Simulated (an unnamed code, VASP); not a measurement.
**ZnSe: VASP beside the unnamed code**

```
Zn Se
1.0
     0.00000    2.81659    2.81659
     2.81659    0.00000    2.81659
     2.81659    2.81659    0.00000
Zn Se
1 1
Direct
  0.99822 0.99822 0.99822
  0.75000 0.75000 0.75000
```

Change from the starting cell: atom 1 moved by [-0.01, -0.01, -0.01] A.

Alike in both runs: task single point; functional PBEsol; k mesh 8 × 8 × 8; non-collinear spin, spin-orbit coupling.

|  | VASP | unnamed code |
| --- | --- | --- |
| version | VASP 6.6.1 | unnamed code |
| potentials or method | VASP PAW PBE potentials, release 64 (Zn, Se), cutoff 500 eV | all-electron LAPW |
| occupations | gaussian, width 0.01 eV | fixed |

```tsv
	VASP	unnamed code	unnamed code less VASP
pressure (GPa)	0.3	0.0	-0.29
traceless stress, the component that is largest in VASP (GPa)	0.22	0.21	-0.005
rms of the force components (eV/Å)	0.060	0.059	-0.0010
```

VASP's potentials were made for PBE, not for PBEsol. Atom by atom the forces differ by 0.001 eV/Å (rms over components). The unnamed code ran all-electron here, and VASP with PAW potentials.

Run times:

|  | VASP | unnamed code |
| --- | --- | --- |
| wall time | not given | 227 s |
| run on | 1 core | 1 thread |
| processor | virtual AMD Turin | Arm Neoverse V2 |
| launch command | `mpirun -np 1 vasp_ncl > vasp.out` | `dft run input.yaml --threads 1 --pin off --max-ram 3072MiB --backend cpu --events-out ev --progress --plain --runs-dir out` |

Each time is that of a single run on a host shared with other jobs, which can slow it. A time includes anything else that the run computed. The unnamed code was a development build.
